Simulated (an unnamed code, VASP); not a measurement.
Two plane-wave programs on PbS

INCAR

```
PREC = Accurate ; ENCUT = 520
EDIFF = 1E-7 ; ISMEAR = 0
SIGMA = 0.01 ; LREAL = F
LASPH = T ; NELM = 100
ALGO = Normal ; ISIF = 2
LWAVE = F ; LCHARG = F
GGA = PS ; NBANDS = 28
```

KPOINTS

```
Automatic mesh
0
Gamma
  6 6 4
```

POSCAR

```
PbS
1.0
    2.0149516529     -3.4930368189      0.0000000000
    2.0149516529      3.4930368189      0.0000000000
    0.0000000000      0.0000000000      7.4056168500
Pb S
2 2
Direct
    0.0010316600      0.9989683400      0.4867318100
    0.9989683400      0.0010316600      0.9867318100
    0.6671454800      0.3328545200      0.6924681900
    0.3328545200      0.6671454800      0.1924681900
```

Input for the unnamed code:

```yaml
crystal:
  lattice:
    - [2.014951652899827, -3.4930368189433514, 0.0]
    - [2.014951652899827, 3.4930368189433514, 0.0]
    - [0.0, 0.0, 7.405616849961278]
  atoms:
    - { symbol: Pb, position: [0.00103166, 0.99896834, 0.48673181] }
    - { symbol: Pb, position: [0.99896834, 0.00103166, 0.98673181] }
    - { symbol: S, position: [0.66714548, 0.33285452, 0.69246819] }
    - { symbol: S, position: [0.33285452, 0.66714548, 0.19246819] }
basis:
  ecutwfc: 500.0
kpoints:
  mp_grid:
    grid: [6, 6, 4]
hamiltonian:
  xc: pbesol
  pseudopotentials:
    kind: paw
scf:
  occupations:
    method: fixed
output:
  stress: true
```

Alike in both runs: task single point; functional PBEsol; k mesh 6 × 6 × 4; no spin polarisation.

|  | VASP | unnamed code |
| --- | --- | --- |
| version | VASP 6.6.1 | unnamed code |
| potentials or method | VASP PAW PBE potentials, release 64 (Pb_d, S), cutoff 520 eV | plane waves, PAW |
| occupations | gaussian, width 0.01 eV | fixed |
| valence electrons in the cell | 40 | 40 |

```tsv
	VASP	unnamed code	unnamed code less VASP
pressure (GPa)	1.6	1.7	+0.04
traceless stress, the component that is largest in VASP (GPa)	0.16	0.15	-0.003
```

VASP's potentials were made for PBE, not for PBEsol.

Spin-orbit coupling is off throughout.
